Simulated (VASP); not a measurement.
An input for VASP 6.6.1 (MgSnO2):

The input INCAR:

```
PREC = Accurate
ENCUT = 520
EDIFF = 1E-6
ISMEAR = 0
SIGMA = 0.1
LREAL = False
LASPH = True
NELM = 100
ALGO = Normal
ISIF = 2
LWAVE = False
LCHARG = False
GGA = PE
NBANDS = 38
```

The input KPOINTS:

```
regular mesh
0
Gamma
  4 4 2
```

The input POSCAR:

```
MgSnO2
1.0
    0.0809641358      3.7901728460     -0.7200388959
    0.9770608772     -0.9667363995      5.2494387386
    7.6382947494      0.1151523446      1.4598213810
Mg Sn O
2 2 4
Direct
    0.4227876568      0.8641370153      0.2887357364
    0.4227887478      0.8641387057      0.7887312354
    0.0982852128      0.2185635467     -0.0493058979
    0.0982832573      0.2185674934      0.4506903121
    0.4883205136      0.9961198206      0.0059539564
    0.4883214980      0.9961294329      0.5059517969
   -0.0093948893      1.0011682956      0.2546230406
   -0.0093919970      1.0011756897      0.7546198202
```

Potentials or basis: VASP PAW PBE potentials, release 64 (Mg, Sn_d, O).

Command:

```bash
$ cat potpaw_PBE.64/Mg/POTCAR potpaw_PBE.64/Sn_d/POTCAR potpaw_PBE.64/O/POTCAR > POTCAR
$ mpirun -np 1 vasp_std > vasp.out
```

Problem. What does the program do with it?

Solution. The run stopped without a result. It printed:

OUTCAR:

```text
PREC = Accurate
   ENCUT = 520
   EDIFF = 1E-6
   ISMEAR = 0
   LREAL = False
   LASPH = True
   NELM = 100
   ISIF = 2
   GGA = PE

[... 51 lines left out ...]
|     E        R     R  R     R  O     O  R     R     ###     ###     ###     |
|     E        R     R  R     R  O     O  R     R     ###     ###     ###     |
|     EEEEE    RRRRRR   RRRRRR   O     O  RRRRRR       #       #       #      |
|     E        R   R    R   R    O     O  R   R                               |
|     E        R    R   R    R   O     O  R    R      ###     ###     ###     |
|     EEEEEEE  R     R  R     R  OOOOOOO  R     R     ###     ###     ###     |
|                                                                             |
|     PRICELV: current lattice and primitive lattice are incommensurate       |
|     within SYMPREC.                                                         |
|                                                                             |
|       ---->  I REFUSE TO CONTINUE WITH THIS SICK JOB ... BYE!!! <----       |
|                                                                             |
 -----------------------------------------------------------------------------
```

On the terminal:

```text
POSCAR found type information on POSCAR MgSnO
 POSCAR found :  3 types and       8 ions
[... 18 lines left out ...]

1
```

The PBE single point behind this (8 atoms in its input) lasted 0.9 s of wall time on one MPI rank of Intel Xeon 8259CL. The host was shared with other jobs, which can slow a run.
